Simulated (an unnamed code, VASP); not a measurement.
# TaN in VASP and in the unnamed code

The input POSCAR:

```
TaN
1.0
    0.0000000000      2.1790000000      2.1790000000
    2.1790000000      0.0000000000      2.1790000000
    2.1790000000      2.1790000000      0.0000000000
Ta N
1 1
Direct
    0.5000000000      0.5000000000      0.5000000000
    0.0229463056      0.0229463056     -0.0229463056
```

Contents of INCAR.step1:

```
PREC = Accurate ; ENCUT = 770
ISMEAR = 0 ; SIGMA = 0.15
LREAL = False ; LASPH = True
NELM = 120 ; NBANDS = 16
GGA = PE ; ALGO = Normal
EDIFF = 1E-5 ; LWAVE = True
LCHARG = False ; GGA_COMPAT = False
```

The input INCAR.step2:

```
PREC = Accurate ; ENCUT = 770
EDIFF = 1E-6 ; ISMEAR = 0
SIGMA = 0.15 ; LREAL = False
LASPH = True ; NELM = 120
ALGO = Normal ; ISIF = 2
LWAVE = False ; LCHARG = False
METAGGA = R2SCAN ; LMIXTAU = True
NBANDS = 16 ; ISTART = 1
GGA_COMPAT = False
```

The input KPOINTS:

```
regular mesh
0
Gamma
  18 18 18
```

Input for the unnamed code:

```yaml
crystal:
  lattice:
    - [0.0, 2.179, 2.179]
    - [2.179, 0.0, 2.179]
    - [2.179, 2.179, 0.0]
  atoms:
    - { symbol: Ta, position: [0.5, 0.5, 0.5] }
    - { symbol: "N", position: [0.0229463056, 0.0229463056, -0.0229463056] }
basis:
  ecutwfc: 500
kpoints:
  mp_grid: { grid: [18, 18, 18] }
hamiltonian:
  xc: r2scan
scf:
  occupations: { method: gaussian, width: 0.15 }
output:
  forces: true
  stress: true
  eigenvalues: true
  write_density: true
  write_potential: true
  elf: true
  volumetric_format: npy
```

Change from the starting cell: all N atoms moved -0.100 Å, as atom 2 towards its neighbour atom 1 (Ta) at 2.179 Å.

Alike in both runs: task single point; functional r2SCAN; k mesh 18 × 18 × 18; occupations gaussian, width 0.15 eV; no spin polarisation.

```csv
,VASP,unnamed code
version,VASP 6.6.1,unnamed code
potentials or method,"VASP PAW PBE potentials, release 64 (Ta_sv_GW, N)","scalar-relativistic, plane waves, PAW"
plane-wave cutoff (eV),770,500
valence electrons in the cell,18,18
```

The unnamed code gave:

| Property | Result |
| --- | --- |
| gap on the k mesh at the Fermi level (eV) | none |
| pressure (GPa) | 11.6 |
| traceless stress, the component that is largest in VASP (GPa) | 3.53 |
| rms of the force components (eV/Å) | 0.547 |

Estimate VASP's values.

gap on the k mesh at the Fermi level (eV): none; pressure (GPa): 11.7; traceless stress, the component that is largest in VASP (GPa): 3.61; rms of the force components (eV/Å): 0.554.

VASP's potentials were made for PBE, not for r2SCAN. Atom by atom the forces differ by 0.007 eV/Å (rms over components). A gap of «none» marks a metal or a gap that the smearing closes.

Spin-orbit coupling is off throughout.

Time and hardware:

- unnamed code: 61 s of wall time on 1 thread of an Intel Xeon at 2.5 GHz (Skylake/Cascade Lake), started by `dft run input.yaml --threads 1 --pin off --max-ram 2560MiB --backend cpu --events-out ev --progress --plain --runs-dir out`.

Each run was timed once on a shared host, so it is rough. A run may also have computed things that aren't shown. The unnamed code was a development build.
